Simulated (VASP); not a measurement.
A run of VASP 6.6.1 is set up as follows.

Contents of INCAR:

```
ALGO = Normal
EDIFF = 1E-6
ENCUT = 520
GGA = PE
ISIF = 2
ISMEAR = 0
IVDW = 12
LASPH = T
LCHARG = T
LELF = T
LREAL = F
LVHAR = T
LWAVE = F
NBANDS = 30
NELM = 100
PREC = Accurate
SIGMA = 0.1
```

Contents of KPOINTS:

```
k-points
0
Gamma
  9 9 8
```

Contents of POSCAR:

```
NaC8
1.0
    4.9759645509      0.0000000000      0.0000000000
   -2.4879822755      4.3093117094      0.0000000000
    0.0000000000      0.0000000000      4.4859972348
Na C
1 8
Direct
    0.0000000000      0.0000000000      0.5000000000
    0.3346974444      0.1673487222      0.0000000000
    0.3333333333      0.6666666667      0.0000000000
    0.8326512778      0.1673487222      0.0000000000
    0.8326512778      0.6653025556      0.0000000000
    0.1673487222      0.3346974444      0.0000000000
    0.1673487222      0.8326512778      0.0000000000
    0.6666666667      0.3333333333      0.0000000000
    0.6653025556      0.8326512778      0.0000000000
```

Potentials or basis: VASP PAW PBE potentials, release 64 (Na_pv, C).

Command:

```sh
$ cat potpaw_PBE.64/Na_pv/POTCAR potpaw_PBE.64/C/POTCAR > POTCAR
$ mpirun -np 1 vasp_std > vasp.out
```

Task: Predict the dispersion energy per atom.

Result: -0.130 eV.

Task: Predict the pressure.

Result: 0.1 GPa.

Stress tensor (GPa, compression positive):
```
 0.25  0.00  0.00
 0.00  0.25  0.00
 0.00  0.00 -0.10
```

Caveat: an odd number of electrons without spin polarisation forces a metal; a magnetic or distorted state may lie lower.

The PBE+D3(BJ) single point behind this (9 atoms in its input) took 81 s (wall time) on one MPI rank of Intel Xeon 6975P-C (Granite Rapids). The host was shared with other jobs, which can slow a run.
